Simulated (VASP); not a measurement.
# CdSe (P4/mmm) in VASP: further runs, part 2 of 2

VASP 6.6.1. Earlier steps stand in the parts before.

## 3. Single point, PBE

This run uses another cell than the first one, of 37.92 Å³/atom.

Contents of INCAR:

```
SYSTEM = CdSe
PREC = Accurate ; ENCUT = 520
EDIFF = 1E-6 ; ISMEAR = 0
SIGMA = 0.1 ; LREAL = .FALSE.
LASPH = .TRUE. ; NELM = 100
ALGO = Normal ; ISIF = 2
LWAVE = .FALSE. ; LCHARG = .TRUE.
GGA = PE ; LELF = .TRUE.
LVHAR = .TRUE. ; NBANDS = 16
```

Contents of KPOINTS:

```
regular mesh
0
G
  6 6 4
  0 0 0
```

Contents of POSCAR:

```
CdSe
1.0
    3.8959654488      0.0000000000      0.0000000000
    0.0000000000      3.8959654488      0.0000000000
    0.0000000000      0.0000000000      4.9959936245
Cd Se
1 1
Direct
    0.0000000000      0.0000000000      0.0000000000
    0.0000000000      0.0000000000      0.5000000000
```

Potentials or basis: VASP PAW PBE potentials, release 64 (Cd, Se).

Run with:

```
$ cat potpaw_PBE.64/Cd/POTCAR potpaw_PBE.64/Se/POTCAR > POTCAR
$ mpirun -np 1 vasp_std > vasp.out
```

OUTCAR:

```text
SYSTEM = CdSe
   PREC = Accurate
   ENCUT = 520
   EDIFF = 1E-6
   ISMEAR = 0
   LREAL = .FALSE.
   LASPH = .TRUE.
   NELM = 100
   ISIF = 2
   GGA = PE

 ion  position               nearest neighbor table
   1  0.000  0.000  0.000-   2 2.50   2 2.50
   2  0.000  0.000  0.500-   1 2.50   1 2.50

  LATTYP: Found a simple tetragonal cell.
 ALAT       =     3.8959654488
 C/A-ratio  =     1.2823505984

  Lattice vectors:

 A1 = (   3.8959654488,   0.0000000000,   0.0000000000)
 A2 = (   0.0000000000,   3.8959654488,   0.0000000000)
 A3 = (   0.0000000000,   0.0000000000,   4.9959936245)

Analysis of symmetry for initial positions (statically):
=====================================================================
 Subroutine PRICEL returns:
 Original cell was already a primitive cell.

 Routine SETGRP: Setting up the symmetry group for a
 simple tetragonal supercell.

 Subroutine GETGRP returns: Found 16 space group operations
 (whereof 16 operations were pure point group operations)
 out of a pool of 16 trial point group operations.

The static configuration has the point symmetry D_4h.

Analysis of symmetry for dynamics (positions and initial velocities):
=====================================================================
 Subroutine PRICEL returns:
 Original cell was already a primitive cell.

 Routine SETGRP: Setting up the symmetry group for a
 simple tetragonal supercell.

 Subroutine GETGRP returns: Found 16 space group operations
 (whereof 16 operations were pure point group operations)
 out of a pool of 16 trial point group operations.

The dynamic configuration has the point symmetry D_4h.

 Subroutine INISYM returns: Found 16 space group operations
 (whereof 16 operations are pure point group operations),
 and found     1 'primitive' translations

----------------------------------------------------------------------------------------

                                     Primitive cell

  volume of cell :      75.8319

  direct lattice vectors                    reciprocal lattice vectors
     3.895965449  0.000000000  0.000000000     0.256675788  0.000000000  0.000000000
     0.000000000  3.895965449  0.000000000     0.000000000  0.256675788  0.000000000
     0.000000000  0.000000000  4.995993624     0.000000000  0.000000000  0.200160384

  length of vectors
     3.895965449  3.895965449  4.995993624     0.256675788  0.256675788  0.200160384

  position of ions in fractional coordinates (direct lattice)
     0.000000000  0.000000000  0.000000000
     0.000000000  0.000000000  0.500000000

  ion indices of the primitive-cell ions
   primitive index   ion index
                 1           1
                 2           2

----------------------------------------------------------------------------------------

 KPOINTS: regular mesh

Automatic generation of k-mesh.
 Grid dimensions read from file:
 generate k-points for:    6    6    4

 Generating k-lattice:

  Cartesian coordinates                     Fractional coordinates (reciprocal lattice)
     0.042779298  0.000000000  0.000000000     0.166666667  0.000000000  0.000000000
     0.000000000  0.042779298  0.000000000     0.000000000  0.166666667  0.000000000
     0.000000000  0.000000000  0.050040096     0.000000000  0.000000000  0.250000000

  Length of vectors
     0.042779298  0.042779298  0.050040096

  Shift w.r.t. Gamma in fractional coordinates (k-lattice)
     0.000000000  0.000000000  0.000000000

 Subroutine IBZKPT returns following result:
 ===========================================

 Found     30 irreducible k-points:

 Following reciprocal coordinates:
            Coordinates               Weight
  0.000000  0.000000  0.000000      1.000000
  0.166667  0.000000  0.000000      4.000000
  0.333333  0.000000  0.000000      4.000000
  0.500000  0.000000  0.000000      2.000000
  0.166667  0.166667  0.000000      4.000000
  0.333333  0.166667  0.000000      8.000000
[... 16 lines left out ...]
  0.333333  0.000000  0.500000      4.000000
  0.500000  0.000000  0.500000      2.000000
 [... further k-points ...]
   k-points           NKPTS =     30   k-points in BZ     NKDIM =     30   number of bands    NBANDS=     16
   number of dos      NEDOS =    301   number of ions     NIONS =      2
   total plane-waves  NPLWV =  36000
   dimension x,y,z NGX =    30 NGY =   30 NGZ =   40
   dimension x,y,z NGXF=    60 NGYF=   60 NGZF=   80
   ions per type =               1   1
   NGX,Y,Z   is equivalent  to a cutoff of  12.80, 12.80, 13.31 a.u.
   NGXF,Y,Z  is equivalent  to a cutoff of  25.60, 25.60, 26.62 a.u.
 SYSTEM =  CdSe
   PREC   = accura    normal or accurate (medium, high low for compatibility)
   ISTART =      0    job   : 0-new  1-cont  2-samecut
   ICHARG =      2    charge: 1-file 2-atom 10-const
   ISPIN  =      1    spin polarized calculation?
   LNONCOLLINEAR =      F non collinear calculations
   LSORBIT =      F    spin-orbit coupling
   LASPH  =      T    aspherical Exc in radial PAW
   ENCUT  =  520.0 eV  38.22 Ry    6.18 a.u.   7.24  7.24  9.29*2*pi/ulx,y,z
   NELM   =    100;   NELMIN=  2; NELMDL= -5     # of ELM steps
   EDIFF  = 0.1E-05   stopping-criterion for ELM
   LREAL  =      F    real-space projection
   EDIFFG = 0.1E-04   stopping-criterion for IOM
   NSW    =      0    number of steps for IOM
   IBRION =     -1    ionic relax: 0-MD 1-quasi-New 2-CG
   NFREE  =      0    steps in history (QN), initial steepest desc. (CG)
   ISIF   =      2    stress and relaxation
   ISYM   =      2    0-nonsym 1-usesym 2-fastsym
   POTIM  = 0.5000    time-step for ionic-motion
   TEBEG  =    0.0;   TEEND  =   0.0 temperature during run
   PSTRESS=    0.0 pullay stress
   NELECT =      18.0000    total number of electrons
   NUPDOWN=      -1.0000    fix difference up-down
   EMIN   =  10.00;   EMAX   =-10.00  energy-range for DOS
   EFERMI =   0.00;   METHOD = LEGACY
   ISMEAR =     0;   SIGMA  =   0.10  broadening in eV -4-tet -1-fermi 0-gaus
   EFERMI_NEDOS =   21; number of points for ismear=-14 and -15
   IALGO  =     38    algorithm
   IMIX   =      4    mixing-type and parameters
     AMIX     =   0.40;   BMIX     =  1.00
     AMIX_MAG =   1.60;   BMIX_MAG =  1.00
  volume/ion in A,a.u.               =      37.92       255.87
  Fermi-wavevector in a.u.,A,eV,Ry     =   1.013635  1.915493 13.979389  1.027456
  Thomas-Fermi vector in A             =   2.146815
   LORBIT       =      0    0 simple, 1 ext, 2 COOP (PROOUT), +10 PAW based schemes
   GGA     = PE    functional components
   LHFCALC =     F    Hartree Fock is set to
   AEXX    =    0.0000 exact exchange contribution
   IVDW    =     0    specifies the selected vdW correction
   LEPSILON=     F    determine dielectric tensor
   LRPA    =     F    only Hartree local field effects (RPA)
 non-spin polarized calculation
 Gauss-broadening in eV      SIGMA  =   0.10
  energy-cutoff  :      520.00
  volume of cell :       75.83
 maximum number of plane-waves:      2076
 NGX is ok and might be reduce to    30

 number of electron      18.0000002 magnetization

 Free energy of the ion-electron system (eV)
  ---------------------------------------------------
  ext. energy  EPLUGINS =         0.00000000
  ---------------------------------------------------
  free energy    TOTEN  =        -3.63261659 eV

  energy without entropy =       -3.62401713  energy(sigma->0) =       -3.62831686

 E-fermi :  -0.1722     XC(G=0):  -7.6466

 val. band max:       -0.1977828003   @ k =   0.1667   0.0000   0.2500
 cond. band min:      -0.1315609534   @ k =   0.3333   0.3333   0.0000
 fundamental gap:      0.0662218469
 Fermi energy:        -0.1722183028

 k-point     1 :       0.0000    0.0000    0.0000
  band No.  band energies     occupation
      1     -12.9709      2.00000
      2      -8.9131      2.00000
      3      -8.8166      2.00000
      4      -8.8166      2.00000
      5      -8.7266      2.00000
      6      -8.5036      2.00000
[... 8 lines left out ...]
     15       8.5936      0.00000
     16      11.2884      0.00000
[... 419 lines left out ...]
 k-point    24 :       0.5000    0.0000    0.5000
  band No.  band energies     occupation
      1     -12.1512      2.00000
      2      -9.5335      2.00000
      3      -8.9504      2.00000
      4      -8.8522      2.00000
      5      -8.8032      2.00000
      6      -8.7757      2.00000
[... 8 lines left out ...]
     15       9.0298      0.00000
     16      10.5704      0.00000

 [... further k-points ...]

------------------------ aborting loop because EDIFF is reached ----------------------------------------

  FORCE on cell =-STRESS in cart. coord.  units (eV):
  Direction    XX          YY          ZZ          XY          YZ          ZX
  --------------------------------------------------------------------------------------
  -------------------------------------------------------------------------------------
  Total        0.0319320      0.0319320      0.5046469      0.0000000     -0.0000000      0.0000000
  in kB        0.6746595      0.6746595     10.6621824      0.0000000     -0.0000000      0.0000000
  external PRESSURE =       4.0038338 kB  Pullay stress =       0.0000000 kB

 VOLUME and BASIS-vectors are now :
 -----------------------------------------------------------------------------
  energy-cutoff  :      520.00
  volume of cell :       75.83
      direct lattice vectors                 reciprocal lattice vectors
     3.895965449  0.000000000  0.000000000     0.256675788  0.000000000  0.000000000
     0.000000000  3.895965449  0.000000000     0.000000000  0.256675788  0.000000000
     0.000000000  0.000000000  4.995993624     0.000000000  0.000000000  0.200160384

 POSITION                                       TOTAL-FORCE (eV/Angst)
 -----------------------------------------------------------------------------------
      0.00000      0.00000      0.00000         0.000000      0.000000      0.000000
      0.00000      0.00000      2.49800         0.000000      0.000000      0.000000
 -----------------------------------------------------------------------------------
    total drift:                                0.000000      0.000000     -0.000000

  FREE ENERGIE OF THE ION-ELECTRON SYSTEM (eV)
  ---------------------------------------------------
  free  energy   TOTEN  =        -3.6326165945 eV

  energy  without entropy=       -3.6240171256  energy(sigma->0) =       -3.62831686
```

Wall time 14 s (1 thread of Intel Xeon 6975P-C (Granite Rapids), shared host); peak memory 0.2 GiB.

Results:

| Quantity | Value |
| --- | --- |
| Free energy | -3.6326 eV |
| Pressure | 0.4 GPa |
| Band gap on the k mesh | zero (bands 9 and 10 overlap by 1.01 eV) |

Stress tensor (GPa, compression positive):
```
0.07 0.00 0.00
0.00 0.07 0.00
0.00 0.00 1.07
```

## 4. Relaxation of cell and atoms, PBE

Contents of INCAR:

```
SYSTEM = CdSe
  ALGO = Normal
  EDIFF = 1E-6
  EDIFFG = -0.04
  ENCUT = 600
  GGA = PE
  IBRION = 2
  ISIF = 3
  ISMEAR = 0
  LASPH = .True.
  LCHARG = .False.
  LREAL = .False.
  LWAVE = .False.
  NELM = 60
  NSW = 90
  PREC = Accurate
  SIGMA = 0.1
```

Contents of KPOINTS:

```
k-points
0
Gamma
  6 6 4
  0 0 0
```

Contents of POSCAR:

```
CdSe
1.0
    3.7071534200      0.0000000000      0.0000000000
    0.0000000000      3.7071534200      0.0000000000
    0.0000000000      0.0000000000      4.1227150400
Cd Se
1 1
Direct
    0.0000000000      0.0000000000      0.0000000000
    0.0000000000      0.0000000000      0.5000000000
```

Run with:

```
$ cat potpaw_PBE.64/Cd/POTCAR potpaw_PBE.64/Se/POTCAR > POTCAR
$ mpirun -np 1 vasp_std > vasp.out
```

It took 78 s on 1 thread of Intel Xeon 6975P-C (Granite Rapids), shared host; peak memory 0.2 GiB.

The run converged. Its results:

| Property | Result |
| --- | --- |
| Free energy | -3.6299 eV |
| Relaxed volume | 37.44 Å³/atom |
| Relaxed cell | a = 3.857 Å, b = 3.857 Å, c = 5.034 Å, α = 90.00°, β = 90.00°, γ = 90.00° |
| Space group after relaxing (to 0.1 Å) | P4/mmm (No. 123) |
| Energy gained by relaxing | 1387.4 meV/atom |
| Ionic steps | 11 |
| Pressure after relaxing | 0.0 GPa |
| Band gap on the k mesh | zero (bands 9 and 10 overlap by 1.06 eV) |

Stress tensor (GPa, compression positive):
```
0.00 0.00 0.00
0.00 0.00 0.00
0.00 0.00 0.13
```

Step by step:
```tsv
step	energy change (eV)	largest force (eV/Å)	pressure (GPa)	volume (Å³)
1	0.0000	0.0000	36.72	56.66
2	-0.4945	0.0000	-8.27	113.88
3	-2.5558	0.0000	-3.98	78.87
4	-2.6435	0.0000	-3.21	76.66
5	-2.7493	0.0000	1.91	69.16
6	-2.7629	0.0000	-0.79	72.08
7	-2.7712	0.0000	0.04	71.06
8	-2.7714	0.0000	0.31	70.77
9	-2.7722	0.0000	0.30	71.17
10	-2.7738	0.0000	0.21	72.40
11	-2.7748	0.0000	0.05	74.87
```

Final structure:
```
CELL_PARAMETERS angstrom
3.85657 0.00000 0.00000
0.00000 3.85657 0.00000
0.00000 0.00000 5.03410
ATOMIC_POSITIONS crystal
Cd 0.00000 0.00000 0.00000
Se 0.00000 0.00000 0.50000
```

Levels at points of the mesh, in eV from the Fermi level:
```tsv
k point	band 5	band 6	band 7	band 8	band 9	band 10	band 11	band 12	band 13
(0.00, 0.00, 0.00)	-8.56	-8.37	-3.41	-2.13	-0.27	-0.27	5.73	7.73	8.65
(0.50, 0.00, 0.00)	-8.62	-8.16	-3.05	-2.73	-0.63	0.00	2.59	6.61	9.00
(0.50, 0.50, 0.00)	-8.50	-8.04	-2.73	-2.16	-2.16	0.92	3.78	3.78	4.55
(0.00, 0.00, 0.50)	-8.69	-8.56	-5.29	0.16	0.16	3.29	4.64	5.97	7.04
(0.50, 0.00, 0.50)	-8.65	-8.62	-4.26	-1.93	0.40	0.64	4.50	6.55	7.05
(0.50, 0.50, 0.50)	-8.69	-8.50	-3.40	-1.48	-1.48	1.90	1.90	6.02	6.08
```

Caveat: the k points lie up to 0.31 Å⁻¹ apart in the final cell, too coarse for converged energies and pressures of a metal; the volume moved by over 15 % at a fixed basis, so the end points are rough.

## 5. Overview

| task | cell | cutoff (eV) | gap on the mesh (eV) | pressure (GPa) |
| --- | --- | --- | --- | --- |
| single point | a = 3.707, b = 3.707, c = 4.123 Å, 2 atoms | 520 | none | 36.7 |
| single point | a = 3.896, b = 3.896, c = 4.996 Å, 2 atoms | 520 | none | 0.4 |
| relaxation of cell and atoms | relaxed from a = 3.707, b = 3.707, c = 4.123 Å, 2 atoms | 600 | none | 0.0 |

Alike in all rows: level PBE; potentials or basis VASP PAW PBE potentials, release 64 (Cd, Se); no spin polarisation; k mesh 6 × 6 × 4; smearing gaussian 0.1 eV.

Caveats: some runs use coarse meshes; semilocal functionals underestimate gaps, and a narrow one can read as zero (at least some runs); the volume moved by over 15 % at a fixed basis, so the end points are rough (at least some runs).

Total energies depend on the potentials used, so only differences within one code and one set of settings carry meaning.

The gap in the log of VASP goes by the Fermi energy; the results here count the filled bands.